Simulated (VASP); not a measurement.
Sr2Be3Fe: single point with PBE

The system is Sr2Be3Fe.

```
Sr Fe Be
1.0
     7.11504   -0.05419    1.05591
    -0.04310    5.82901   -0.25539
     1.29229   -1.26404    7.46210
Sr Fe Be
4 2 6
Direct
  0.02989 0.79871 0.57500
  0.12780 0.03849 0.00641
  0.86118 0.50991 0.94925
  0.53944 0.63526 0.41766
  0.20310 0.29819 0.56648
  0.55176 0.23791 0.64774
  0.68501 0.05072 0.86948
  0.91252 0.37735 0.35991
  0.44527 0.65048 0.01716
  0.65554 0.99601 0.16556
  0.32340 0.96595 0.27343
  0.82770 0.00054 0.36893
```

| Property | Result |
| --- | --- |
| Program | VASP 6.6.1 |
| Task | single point |
| Functional | PBE |
| Potentials or basis | VASP PAW PBE potentials, release 64 (Sr_sv, Fe, Be) |
| Cutoff | 520 eV |
| k mesh | 3 × 3 × 3 |
| Occupations | fermi-dirac, width 0.1 eV |
| Spin | no spin polarisation |
| Dipole correction | no |
| Further INCAR settings | ALGO = Normal; EDIFF = 1e-07; NBANDS = 46 |

| Quantity | Value |
| --- | --- |
| Pressure | -4.8 GPa |
| Largest force | 1.587 eV/Å |
| Band gap on the k mesh | zero (bands 34 and 35 overlap by 0.04 eV) |

Forces in eV/Å, atoms in the order of the input:
```
Sr  -0.004  0.344 -0.346
Sr   1.043  0.488 -0.378
Sr   0.152 -0.354 -0.149
Sr  -0.417 -0.597  0.768
Fe   0.872 -1.230 -0.494
Fe   0.193 -0.261 -0.222
Be  -1.290  0.065 -0.157
Be  -0.018 -1.041  0.664
Be  -0.221  0.469 -0.041
Be   0.027  0.357 -0.173
Be   0.413  0.707  0.297
Be  -0.750  1.054  0.233
```

Stress tensor (GPa, compression positive):
```
-4.64  0.21 -1.42
 0.21 -3.87 -2.47
-1.42 -2.47 -5.92
```

Levels at points of the mesh, in eV from the Fermi level:
```
           k point  band 30  band 31  band 32  band 33  band 34  band 35  band 36  band 37  band 38  band 39
(0.00, 0.00, 0.00)    -0.43    -0.31    -0.25    -0.18    -0.07     0.01     0.16     0.26     0.43     0.95
```

Wall time 10 min on 1 thread of Intel(R) Xeon(R) Platinum 8488C (Sapphire Rapids), with other jobs on the host, peak memory 0.48 GiB.

Caveat: the k points lie up to 0.37 Å⁻¹ apart; the run has no spin polarisation. Spin polarisation is off, so any magnetic state and its effect on volume and gap are missing.
